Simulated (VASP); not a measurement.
Input of a VASP 6.6.1 run:

File POSCAR:

```
Al16NO22
1.0
   -4.7406000000     -2.7369870000      4.3108670000
    4.7406000000     -2.7369870000      4.3108670000
    0.0000000000      5.4739730000      4.3108670000
Al O N
16 22 1
Direct
    0.3218538760      0.3664041439      0.3452394181
    0.1535748396      0.1510570149      0.1452927198
    0.6444355457      0.6454727562      0.6534068132
    0.8532759343      0.8446603582      0.8560003054
    0.8347819281      0.8592834680      0.3605721048
    0.6394066163      0.6482375659      0.1483899149
    0.1522518455      0.1482491876      0.6520862308
    0.3578837788      0.3548442902      0.8473736460
    0.8585332689      0.3565265609      0.8571671724
    0.6746406603      0.1377839333      0.6501083493
    0.1406872959      0.6602215320      0.1429143056
    0.3443589413      0.8504609115      0.3543244376
    0.3530967329      0.8532235101      0.8486956042
    0.1470142696      0.6524021952      0.6492362077
    0.6438592524      0.1382894933      0.1325280467
    0.8636626137      0.3670910827      0.3558965065
    0.5998715392      0.3958560137      0.7364414052
    0.7391654848      0.5930396779      0.4063339757
    0.4001129258      0.7505765802      0.5965884777
    0.3946192112      0.5959542743      0.2519162503
    0.2539816112      0.4054938671      0.5938382982
    0.0977762688      0.9054598954      0.7507699324
    0.2500348201      0.1052776164      0.4002534392
    0.9136027830      0.2631359645      0.6090983011
    0.7467219074      0.8889844902      0.6115589437
    0.0890185715      0.7550157027      0.4037476685
    0.0928240482      0.4089509098      0.2396545502
    0.2500230063      0.5978473323      0.9031045813
    0.8966931959      0.7606751813      0.1038773305
    0.9065703321      0.5974151619      0.7563456644
    0.7438112617      0.4117043554      0.0918956345
    0.1042926113      0.2498079470      0.9069337070
    0.5795180225      0.8953181322      0.2438014186
    0.7593846425      0.0941933165      0.9021755820
    0.4063671246      0.2550291083      0.1033371723
    0.4128196400      0.0987543318      0.7430970723
    0.2421474297      0.9079302420      0.0957174317
    0.5917310560      0.7453645623      0.9049095282
    0.8131089492      0.1249785438      0.3189955949
```

INCAR.step1

```
PREC = Accurate
ENCUT = 520
ISMEAR = -1
SIGMA = 0.02
LREAL = Auto
LASPH = True
NELM = 100
NBANDS = 118
NELECT = 184.0
GGA = PE
ALGO = Normal
EDIFF = 1E-4
LWAVE = True
LCHARG = False
```

The input INCAR.step2:

```
PREC = Accurate
ENCUT = 520
EDIFF = 1E-6
ISMEAR = -1
SIGMA = 0.02
LREAL = Auto
LASPH = True
NELM = 100
ALGO = Normal
ISIF = 2
LWAVE = False
LCHARG = False
METAGGA = R2SCAN
LMIXTAU = True
IVDW = 12
VDW_S6 = 1.0
VDW_S8 = 0.78981345
VDW_A1 = 0.49484001
VDW_A2 = 5.73083694
NBANDS = 118
NELECT = 184.0
ISTART = 1
```

File KPOINTS:

```
regular mesh
0
Gamma
  2 2 2
```

Potentials or basis: VASP PAW PBE potentials, release 64 (Al, O, N).

The run is started by

```console
$ cat potpaw_PBE.64/Al/POTCAR potpaw_PBE.64/O/POTCAR potpaw_PBE.64/N/POTCAR > POTCAR
$ cp INCAR.step1 INCAR
$ mpirun -np 1 vasp_std > vasp.out
$ cp INCAR.step2 INCAR
$ mpirun -np 1 vasp_std > vasp.out
```

(1) Predict the largest force.

(2) What does it give for the dispersion energy per atom?

Answers

(1) 0.814 eV/Å.

(2) -0.114 eV.

Caveat: the k points lie up to 0.45 Å⁻¹ apart; the cell carries a net charge on a neutralising background, which shifts energy and pressure; the PAW data sets were made with another functional, which shifts forces and pressure a little.

Cost: the r2SCAN+D3(BJ) single point behind this (39 atoms in its input) took 34 min (wall time) on one MPI rank of AMD EPYC (Zen 3). The host was shared with other jobs, which can slow a run.
